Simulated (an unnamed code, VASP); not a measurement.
# One calculation of GaSe, two programs

The input POSCAR:

```
GaSe
1.0
    3.8150704367      0.0000000000      0.0000000000
   -1.9075352183      3.3039479154      0.0000000000
    0.0000000000      0.0000000000     18.2131423169
Ga Se
4 4
Direct
    0.3333333333      0.6666666667      0.1822317988
    0.6666666667      0.3333333333      0.6822317988
    0.3333333333      0.6666666667      0.3177682012
    0.6666666667      0.3333333333      0.8177682012
    0.3333333333      0.6666666667      0.6178939399
    0.6666666667      0.3333333333      0.1178939399
    0.3333333333      0.6666666667      0.8821060601
    0.6666666667      0.3333333333      0.3821060601
```

INCAR.step1

```
SYSTEM = GaSe
PREC     = Accurate       ! precision mode
ENCUT    = 550            ! plane-wave cutoff, eV
ISMEAR   = 0              ! smearing method
SIGMA    = 0.02           ! smearing width, eV
LREAL    = .FALSE.        ! projectors in reciprocal space
LASPH    = .TRUE.         ! aspherical terms in the spheres
NELM     = 120            ! most SCF steps
NBANDS   = 48             ! bands
GGA      = PE             ! functional
ALGO     = Normal         ! electronic algorithm
EDIFF    = 1E-5           ! SCF threshold, eV
LWAVE    = .TRUE.         ! write WAVECAR
LCHARG   = .FALSE.        ! write CHGCAR
GGA_COMPAT= .FALSE.
```

INCAR.step2

```
SYSTEM = GaSe
PREC     = Accurate       ! precision mode
ENCUT    = 550            ! plane-wave cutoff, eV
EDIFF    = 1E-6           ! SCF threshold, eV
ISMEAR   = 0              ! smearing method
SIGMA    = 0.02           ! smearing width, eV
LREAL    = .FALSE.        ! projectors in reciprocal space
LASPH    = .TRUE.         ! aspherical terms in the spheres
NELM     = 120            ! most SCF steps
ALGO     = Normal         ! electronic algorithm
ISIF     = 2              ! what is computed and relaxed
LWAVE    = .FALSE.        ! write WAVECAR
LCHARG   = .FALSE.        ! write CHGCAR
METAGGA  = R2SCAN         ! meta-GGA
LMIXTAU  = .TRUE.       
NBANDS   = 48             ! bands
ISTART   = 1            
GGA_COMPAT= .FALSE.
```

Contents of KPOINTS:

```
Automatic mesh
0
G
  12 12 2
  0 0 0
```

Input for the unnamed code:

```yaml
crystal:
  lattice:
    - [3.8150704367, 0.0, 0.0]
    - [-1.9075352183, 3.3039479154, 0.0]
    - [0.0, 0.0, 18.2131423169]
  atoms:
    - { symbol: Ga, position: [0.3333333333, 0.6666666667, 0.1822317988] }
    - { symbol: Ga, position: [0.6666666667, 0.3333333333, 0.6822317988] }
    - { symbol: Ga, position: [0.3333333333, 0.6666666667, 0.3177682012] }
    - { symbol: Ga, position: [0.6666666667, 0.3333333333, 0.8177682012] }
    - { symbol: Se, position: [0.3333333333, 0.6666666667, 0.6178939399] }
    - { symbol: Se, position: [0.6666666667, 0.3333333333, 0.1178939399] }
    - { symbol: Se, position: [0.3333333333, 0.6666666667, 0.8821060601] }
    - { symbol: Se, position: [0.6666666667, 0.3333333333, 0.3821060601] }
basis:
  ecutwfc: 500
kpoints:
  mp_grid: { grid: [12, 12, 2] }
  band_path:
    path:
      - [[0.0, 0.0, 0.0], [0.5, 0.0, 0.0], [0.33333333, 0.33333333, 0.0], [0.0, 0.0, 0.0], [0.0, 0.0, 0.5], [0.5, 0.0, 0.5], [0.33333333, 0.33333333, 0.5], [0.0, 0.0, 0.5]]
      - [[0.5, 0.0, 0.5], [0.5, 0.0, 0.0]]
      - [[0.33333333, 0.33333333, 0.5], [0.33333333, 0.33333333, 0.0]]
    npoints: 14
hamiltonian:
  xc: r2scan
scf:
  occupations: { method: gaussian, width: 0.02 }
  n_extra_bands: 20
output:
  forces: true
  stress: true
  eigenvalues: true
  populations: true
  dos: { projected: true, de: 0.02, nscf_kmesh: { grid: [18, 18, 3] } }
  bader: true
  write_density: true
  write_potential: true
  elf: true
  volumetric_format: npy
```

Alike in both runs: task single point; functional r2SCAN; k mesh 12 × 12 × 2; occupations gaussian, width 0.02 eV; no spin polarisation.

|  | VASP | unnamed code |
| --- | --- | --- |
| version | VASP 6.6.1 | unnamed code |
| potentials or method | VASP PAW PBE potentials, release 64 (Ga_d, Se) | scalar-relativistic, plane waves, PAW |
| plane-wave cutoff (eV) | 550 | 500 |
| valence electrons in the cell | 76 | 116 |

|  | VASP | unnamed code | unnamed code less VASP |
| --- | --- | --- | --- |
| gap on the k mesh at the Fermi level (eV) | 1.78 | 1.81 | +0.026 |
| least direct gap on the mesh (eV) | 1.80 | 1.82 | +0.024 |
| pressure (GPa) | -1.9 | -1.9 | -0.06 |
| traceless stress, the component that is largest in VASP (GPa) | 0.06 | 0.03 | -0.026 |
| rms of the force components (eV/Å) | 0.113 | 0.123 | +0.0100 |

VASP's potentials were made for PBE, not for r2SCAN. Atom by atom the forces differ by 0.012 eV/Å (rms over components). The functional is the same, so the differences come from potentials, cutoffs and numerics. VASP's potentials hold 76 valence electrons a cell and the unnamed code's 116, so a difference there can come from the potentials and not from the codes.

Time and hardware:

|  | unnamed code | VASP |
| --- | --- | --- |
| wall time | 6.8 min | not given |
| run on | 1 thread | 1 core |
| processor | AMD EPYC 7R43 (Zen 3) | AMD EPYC 9R45 (Zen 5) |
| launch command | `dft run input.yaml --threads 1 --pin off --max-ram 2560MiB --backend cpu --events-out ev --progress --plain --runs-dir out` | `mpirun -np 1 vasp_std > vasp.out` |

Each run was timed once on a host shared with other jobs, which can slow it. A time includes anything else that the run computed. The unnamed code was a development build.
